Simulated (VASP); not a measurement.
# ReS2: relaxation of the atoms with PBE+D3(BJ)

ReS2, a slab with vacuum:

```
Re S
1.0
     3.21596    0.00000    0.00000
    -1.60798    2.78511    0.00000
     0.00000    0.00000   32.00000
Re S
1 2
Cartesian
  0.0000 0.0000 16.0000
  0.0000 1.8567 17.4522
  0.0000 1.8567 14.5478
```

This cell differs from its parent crystal: biaxial strain -0.020.

```yaml
Program: VASP 6.6.1
Task: relaxation of the atoms
Functional: PBE
Dispersion: D3(BJ)
Potentials_or_basis: VASP PAW PBE potentials, release 64 (Re, S)
Cutoff: 520 eV
k_mesh: 12 × 12 × 1
Occupations: gaussian, width 0.1 eV
Spin: no spin polarisation
Dipole_correction: yes
Further_INCAR_settings: ALGO = Normal; EDIFF = 1e-07; NELMDL = -8; IBRION = 2; EDIFFG = -0.01; NSW = 60
```

```yaml
Energy_gained_by_relaxing: 9.8 meV/atom
Ionic_steps: 3
Largest_force_after_relaxing: 0.004 eV/Å
Band_gap_on_the_k_mesh: zero (an odd number of electrons rules out a gap without spin polarisation)
Dispersion_energy_per_atom: -0.289 eV
```

Forces on the atoms (eV/Å):
```
Re   0.000  0.000  0.000
S    0.000  0.000 -0.004
S    0.000  0.000  0.004
```

Step by step:
| step | energy change (eV) | largest force (eV/Å) | pressure (GPa) |
| --- | --- | --- | --- |
| 1 | 0.0000 | 0.6880 | 1.36 |
| 2 | -0.0275 | 0.1633 | 0.63 |
| 3 | -0.0295 | 0.0044 | 0.35 |

Final structure:
```
Re S
1.0
     3.21596    0.00000    0.00000
    -1.60798    2.78511    0.00000
     0.00000    0.00000   32.00000
Re S
1 2
Direct
  0.00000 0.00000 0.50000
  0.33333 0.66667 0.54681
  0.33333 0.66667 0.45319
```

Levels at points of the mesh, in eV from the Fermi level:
```csv
k point,band 5,band 6,band 7,band 8,band 9,band 10,band 11,band 12,band 13
"(0.00, 0.00, 0.00)",-5.30,-4.10,-4.10,-3.68,-2.05,0.62,0.62,1.01,1.01
"(0.50, 0.00, 0.00)",-6.44,-5.73,-3.86,-3.50,-2.98,-0.04,0.42,1.97,2.46
```

Wall time 6 min on 1 thread of AMD EPYC 7R43 64-Core Processor (Zen 3) (shared host), peak memory 0.39 GiB.

Caveat: the cell differs from its parent crystal (biaxial strain -0.020); spin-orbit coupling is left out, which moves the levels of the heavy elements.
